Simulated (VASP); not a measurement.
# W15C16 (a cell with a defect) in VASP: single point with PBE

Aim: the single point of W15C16 (a cell with a defect) with PBE.

All numbers are computed with VASP 6.6.1; they aren't measurements. Logs are shortened: lines on timing, memory, paths and dates and some standing lists are left out, and cuts for length are marked.

## Step 1: The cell of the first run

The cell holds a defect, 31 atoms: a = 8.158 Å, b = 8.158 Å, c = 5.844 Å, α = 69.01°, β = 69.01°, γ = 76.68°.

## Step 2: Single point, PBE

INCAR reads:

```
PREC = Accurate ; ENCUT = 520
EDIFF = 1E-6 ; ISMEAR = 1
SIGMA = 0.1 ; LREAL = Auto
LASPH = T ; NELM = 120
ALGO = Normal ; ISIF = 2
LWAVE = F ; LCHARG = T
GGA = PE ; LELF = T
LVHAR = T ; NBANDS = 158
GGA_COMPAT = F
```

KPOINTS reads:

```
Automatic mesh
0
Gamma
  2 2 3
```

POSCAR reads:

```
W15C16
1.0
   -2.9220740600      5.0611807300      5.6926483200
    5.8441481100      0.0000000000      5.6926483200
    2.9220740600      5.0611807300      0.0000000000
W C
15 16
Direct
   -0.0010033900      0.0008150000      0.0050933900
    0.2511776000      0.2418980100      0.2510884400
    0.0096903000     -0.0107940000      0.5016127400
    0.2659719400      0.2553881900      0.7364006400
    0.0036870600      0.4973480100      0.0018583900
    0.3763937900      0.6467501500      0.4112002500
    0.0172584700      0.5089935900      0.4856673900
    0.2446488800      0.7555650700      0.8014641800
    0.4929601600     -0.0138452300      0.0044570800
    0.7470965700      0.2507429100      0.2588820400
    0.4985417800     -0.0054981200      0.5004723100
    0.7545408800      0.2479346900      0.7351919000
    0.4996939000      0.4954390600     -0.0105491500
    0.7472047400      0.7351130400      0.2540029600
    0.7606487100      0.7481596000      0.7343194900
    0.0339163500      0.2091856100      0.1308543500
    0.2969039900      0.4516091900      0.3558273100
    0.0358834900      0.2131707300      0.6312946700
    0.2857779400      0.4654875500      0.8783239000
    0.0207576500      0.7136482200      0.1264285500
    0.2902372200      0.9409655800      0.4003914100
    0.0527398500      0.7073219500      0.6390509100
    0.2857820100      0.9789172600      0.8648729300
    0.5396748700      0.2070667600      0.1142965000
    0.8077722700      0.4580721100      0.3664891300
    0.5402619800      0.1915509700      0.6309467400
    0.7893630100      0.4592644300      0.8639786400
    0.5538693900      0.7068609800      0.0770300500
    0.7867703300      0.9651521400      0.3637281600
    0.5296254200      0.7031305200      0.6241228500
    0.7879617900      0.9632332600      0.8693082600
```

Potentials or basis: VASP PAW PBE potentials, release 64 (W_sv, C).

On the command line:

```sh
$ cat potpaw_PBE.64/W_sv/POTCAR potpaw_PBE.64/C/POTCAR > POTCAR
$ mpirun -np 1 vasp_std > vasp.out
```

OUTCAR:

```text
PREC = Accurate
   ENCUT = 520
   EDIFF = 1E-6
   ISMEAR = 1
   LREAL = Auto
   LASPH = T
   NELM = 120
   ISIF = 2
   GGA = PE

 ion  position               nearest neighbor table
   1  0.999  0.001  0.005-  29 2.16  23 2.17  20 2.18  16 2.19  18 2.22  31 2.25   8 2.75   3 2.90
                            10 2.94  12 2.94   3 2.95  14 2.95   4 2.97
   2  0.251  0.242  0.251-  17 2.16  24 2.18  16 2.23  18 2.26  19 2.26  21 2.28   3 2.81  13 2.86
                            11 2.90   5 2.92   9 2.92   4 2.92   4 2.93   7 2.94
   3  0.010  0.989  0.502-  21 2.13  22 2.14  31 2.24  16 2.24  18 2.29  29 2.31  15 2.79   2 2.81
                             1 2.90  12 2.94   1 2.95   8 2.95  10 3.01
   4  0.266  0.255  0.736-  26 2.09  23 2.09  17 2.19  19 2.21  18 2.30  16 2.37  11 2.90   9 2.91
                             2 2.92   7 2.93   2 2.93   5 2.96   1 2.97   6 3.22
   5  0.004  0.497  0.002-  25 2.12  19 2.13  22 2.17  16 2.18  20 2.18  27 2.29   8 2.86  10 2.87
                            14 2.88   7 2.90   2 2.92  15 2.94   7 2.95   4 2.96
   6  0.376  0.647  0.411-  28 1.94  17 2.01  30 2.26  21 2.33  22 2.52  19 2.52   8 2.53  13 2.91
                            14 3.01   9 3.02   7 3.21   4 3.22  11 3.47
   7  0.017  0.509  0.486-  17 2.13  20 2.16  22 2.22  25 2.23  18 2.24  27 2.30  15 2.88   5 2.90
                            14 2.93   4 2.93   2 2.94   5 2.95  12 2.98   6 3.21
   8  0.245  0.756  0.801-  20 2.10  23 2.10  30 2.19  19 2.21  21 2.24  22 2.26   6 2.53   1 2.75
                            13 2.82  11 2.82   5 2.86   3 2.95
   9  0.493  0.986  0.004-  28 2.13  23 2.14  26 2.19  31 2.23  24 2.26  21 2.27  11 2.91   4 2.91
                             2 2.92  11 2.94  14 2.95  15 2.97  12 2.98   6 3.02
  10  0.747  0.251  0.259-  29 2.16  16 2.17  26 2.19  25 2.21  24 2.29  27 2.29  12 2.80   5 2.87
                            11 2.87   1 2.94  13 2.95   3 3.01  12 3.05
  11  0.499  0.995  0.500-  26 2.14  21 2.16  29 2.18  23 2.20  30 2.20  24 2.27   8 2.82  10 2.87
                             2 2.90   4 2.90   9 2.91  15 2.94   9 2.94  14 2.96   6 3.47
  12  0.755  0.248  0.735-  18 2.13  31 2.15  25 2.19  27 2.22  26 2.23  24 2.25  10 2.80  13 2.93
                             1 2.94   3 2.94   9 2.98   7 2.98  10 3.05
  13  0.500  0.495  0.989-  28 2.14  17 2.15  19 2.16  30 2.17  24 2.18  27 2.19   8 2.82   2 2.86
                             6 2.91  15 2.92  12 2.93  10 2.95
  14  0.747  0.735  0.254-  20 2.07  25 2.11  30 2.23  28 2.26  29 2.31  31 2.32   5 2.88  15 2.89
                             7 2.93   1 2.95   9 2.95  11 2.96  15 2.96   6 3.01
  15  0.761  0.748  0.734-  28 2.08  27 2.19  22 2.22  29 2.23  31 2.25  30 2.34   3 2.79   7 2.88
                            14 2.89  13 2.92   5 2.94  11 2.94  14 2.96   9 2.97
  16  0.034  0.209  0.131-  10 2.17   5 2.18   1 2.19   2 2.23   3 2.24   4 2.37
  17  0.297  0.452  0.356-   6 2.01   7 2.13  13 2.15   2 2.16   4 2.19
  18  0.036  0.213  0.631-  12 2.13   1 2.22   7 2.24   2 2.26   3 2.29   4 2.30
  19  0.286  0.465  0.878-   5 2.13  13 2.16   4 2.21   8 2.21   2 2.26   6 2.52
  20  0.021  0.714  0.126-  14 2.07   8 2.10   7 2.16   1 2.18   5 2.18
  21  0.290  0.941  0.400-   3 2.13  11 2.16   8 2.24   9 2.27   2 2.28   6 2.33
  22  0.053  0.707  0.639-   3 2.14   5 2.17  15 2.22   7 2.22   8 2.26   6 2.52
  23  0.286  0.979  0.865-   4 2.09   8 2.10   9 2.14   1 2.17  11 2.20
  24  0.540  0.207  0.114-  13 2.18   2 2.18  12 2.25   9 2.26  11 2.27  10 2.29
  25  0.808  0.458  0.366-  14 2.11   5 2.12  12 2.19  10 2.21   7 2.23
  26  0.540  0.192  0.631-   4 2.09  11 2.14   9 2.19  10 2.19  12 2.23
[... 231 lines left out ...]
   GGA     = PE    functional components
   LHFCALC =     F    Hartree Fock is set to
   AEXX    =    0.0000 exact exchange contribution
   IVDW    =     0    specifies the selected vdW correction
   LEPSILON=     F    determine dielectric tensor
   LRPA    =     F    only Hartree local field effects (RPA)
 non-spin polarized calculation
 Methfessel and Paxton  Order N= 1 SIGMA  =   0.10
  energy-cutoff  :      520.00
  volume of cell :      336.76
 maximum number of plane-waves:      9078
 NGX is ok and might be reduce to    64

 number of electron     274.0000006 magnetization

 Free energy of the ion-electron system (eV)
  ---------------------------------------------------
  ext. energy  EPLUGINS =         0.00000000
  ---------------------------------------------------
  free energy    TOTEN  =      -335.66127831 eV

  energy without entropy =     -335.65118604  energy(sigma->0) =     -335.65791422

 E-fermi :  10.3714     XC(G=0): -13.3819

 val. band max:       10.3643845289   @ k =   0.5000   0.0000   0.3333
 cond. band min:      10.3870524567   @ k =  -0.0000   0.5000   0.3333
 fundamental gap:      0.0226679278
 Fermi energy:        10.3713691963

 k-point     1 :       0.0000    0.0000    0.0000
  band No.  band energies     occupation
      1     -64.3842      2.00000
      2     -63.9638      2.00000
      3     -63.9103      2.00000
      4     -63.8675      2.00000
      5     -63.8414      2.00000
      6     -63.8179      2.00000
[... 1205 lines left out ...]
    148      12.5987      0.00000
    149      12.8353      0.00000
 [bands above 149 left out]

------------------------ aborting loop because EDIFF is reached ----------------------------------------

  FORCE on cell =-STRESS in cart. coord.  units (eV):
  Direction    XX          YY          ZZ          XY          YZ          ZX
  --------------------------------------------------------------------------------------
  -------------------------------------------------------------------------------------
  Total       18.7168836      3.2702028    -16.1003169      1.9715374     -2.6174657     -3.8742426
  in kB       89.0485213     15.5585046    -76.5997930      9.3798997    -12.4530053    -18.4323191
  external PRESSURE =       9.3357443 kB  Pullay stress =       0.0000000 kB

 VOLUME and BASIS-vectors are now :
 -----------------------------------------------------------------------------
  energy-cutoff  :      520.00
  volume of cell :      336.76
      direct lattice vectors                 reciprocal lattice vectors
    -2.922074060  5.061180730  5.692648320    -0.085555669  0.049395588  0.087832582
     5.844148110  0.000000000  5.692648320     0.085555669 -0.049395588  0.087832582
     2.922074060  5.061180730  0.000000000     0.085555669  0.148186765 -0.087832582

 POSITION                                       TOTAL-FORCE (eV/Angst)
 -----------------------------------------------------------------------------------
     -2.89950      5.08188      5.69158         0.989979     -1.148070      0.095348
      1.41343      2.54206      2.80691         0.653841     -0.208837      0.631215
      7.21850      2.58780      5.68637         1.882885     -1.071321     -0.025501
      2.86715      5.07319      2.96792         1.335287     -0.826766     -0.942554
      2.90123      0.02807      2.85222         0.489517     -0.369051      0.003432
      3.88141      3.98616      5.82440         0.440177     -0.143027     -0.793361
[... 23 lines left out ...]
      4.38533      5.83933      7.01765        -0.275071      0.042801      0.698194
      5.86698      8.38774      9.96894        -0.973526      0.684025     -0.227374
 -----------------------------------------------------------------------------------
    total drift:                               -0.013745     -0.003395     -0.011934

  FREE ENERGIE OF THE ION-ELECTRON SYSTEM (eV)
  ---------------------------------------------------
  free  energy   TOTEN  =      -335.6612783120 eV

  energy  without entropy=     -335.6511860359  energy(sigma->0) =     -335.65791422
```

OSZICAR:

```text
N       E                     dE             d eps       ncg     rms          rms(c)
DAV:   1     0.381191753937E+04    0.38119E+04   -0.14998E+05  2568   0.197E+03
DAV:   2     0.470255054026E+02   -0.37649E+04   -0.36694E+04  2528   0.636E+02
DAV:   3    -0.363297168435E+03   -0.41032E+03   -0.38835E+03  3016   0.179E+02
DAV:   4    -0.386317245564E+03   -0.23020E+02   -0.22552E+02  2944   0.374E+01
DAV:   5    -0.387113417223E+03   -0.79617E+00   -0.79229E+00  3096   0.668E+00    0.122E+02
DAV:   6    -0.337790305521E+03    0.49323E+02   -0.35708E+02  3152   0.440E+01    0.359E+01
DAV:   7    -0.336779660699E+03    0.10106E+01   -0.31428E+01  3072   0.160E+01    0.206E+01
DAV:   8    -0.336326483867E+03    0.45318E+00   -0.10843E+01  3120   0.120E+01    0.816E+00
DAV:   9    -0.335706294039E+03    0.62019E+00   -0.38690E+00  3240   0.599E+00    0.195E+00
DAV:  10    -0.335664174570E+03    0.42119E-01   -0.39662E-01  3080   0.264E+00    0.101E+00
DAV:  11    -0.335661584975E+03    0.25896E-02   -0.54810E-02  3064   0.858E-01    0.563E-01
DAV:  12    -0.335661478753E+03    0.10622E-03   -0.10152E-02  3232   0.440E-01    0.208E-01
DAV:  13    -0.335661256242E+03    0.22251E-03   -0.34914E-03  3184   0.290E-01    0.106E-01
DAV:  14    -0.335661272420E+03   -0.16178E-04   -0.83624E-04  3176   0.135E-01    0.535E-02
DAV:  15    -0.335661281797E+03   -0.93767E-05   -0.17611E-04  3120   0.658E-02    0.285E-02
DAV:  16    -0.335661279676E+03    0.21207E-05   -0.42458E-05  3152   0.327E-02    0.116E-02
DAV:  17    -0.335661279036E+03    0.64069E-06   -0.12790E-05  3016   0.148E-02    0.634E-03
DAV:  18    -0.335661278312E+03    0.72368E-06   -0.16082E-06  1632   0.665E-03
   1 F= -.33566128E+03 E0= -.33565791E+03  d E =-.100923E-01
```

Run time: 49 min. Hardware: 1 thread of Intel Xeon 8259CL, shared host; peak memory 0.59 GiB.

Results:

| Property | Result |
| --- | --- |
| Free energy | -335.6613 eV |
| Pressure | 0.9 GPa |
| Largest force | 2.166 eV/Å |
| Band gap on the k mesh | zero (bands 137 and 138 overlap by 0.20 eV) |

Forces on the atoms (eV/Å):
```
W    0.990 -1.148  0.095
W    0.654 -0.209  0.631
W    1.883 -1.071 -0.026
W    1.335 -0.827 -0.943
W    0.490 -0.369  0.003
W    0.440 -0.143 -0.793
W    0.205 -0.366 -1.452
W    1.343 -0.356 -0.451
W    0.328 -0.259  1.406
W   -0.222 -1.151  0.101
W    0.449  0.153  0.291
W    1.132  0.538 -0.320
W   -0.943 -0.171  0.102
W    1.350 -1.193  0.757
W    0.883 -0.151 -0.984
C   -0.998  0.538  0.072
C   -0.629  0.394 -0.783
C   -1.367  0.301  0.379
C   -0.415  0.283 -0.266
C   -0.521  0.307 -0.176
C   -0.544 -0.200  0.513
C   -0.327 -0.088 -0.272
C   -0.669  0.064  0.261
C   -0.302  0.744  0.171
C   -0.604  0.478 -0.256
C   -0.702  0.463  0.447
C   -0.524  0.822 -0.084
C   -0.605  0.762  1.192
C   -0.864  1.130 -0.086
C   -0.275  0.043  0.698
C   -0.974  0.684 -0.227
```

Levels at points of the mesh, in eV from the Fermi level:
| k point | band 133 | band 134 | band 135 | band 136 | band 137 | band 138 | band 139 | band 140 | band 141 | band 142 |
| --- | --- | --- | --- | --- | --- | --- | --- | --- | --- | --- |
| (0.00, 0.00, 0.00) | -0.55 | -0.53 | -0.32 | -0.23 | -0.01 | 0.39 | 0.76 | 0.81 | 1.15 | 1.21 |
| (0.50, 0.00, 0.00) | -0.75 | -0.53 | -0.36 | -0.32 | -0.02 | 0.08 | 0.30 | 0.56 | 0.72 | 1.07 |
| (0.00, 0.50, 0.00) | -0.71 | -0.60 | -0.41 | -0.26 | -0.12 | 0.13 | 0.25 | 0.55 | 0.66 | 1.12 |
| (0.50, 0.50, 0.00) | -0.76 | -0.61 | -0.25 | -0.09 | 0.19 | 0.47 | 0.58 | 0.67 | 0.76 | 0.84 |

Caveat: the k points lie up to 0.42 Å⁻¹ apart; spin-orbit coupling is left out, which moves the levels of the heavy elements.

The gap in the log of VASP goes by the Fermi energy; the results here count the filled bands.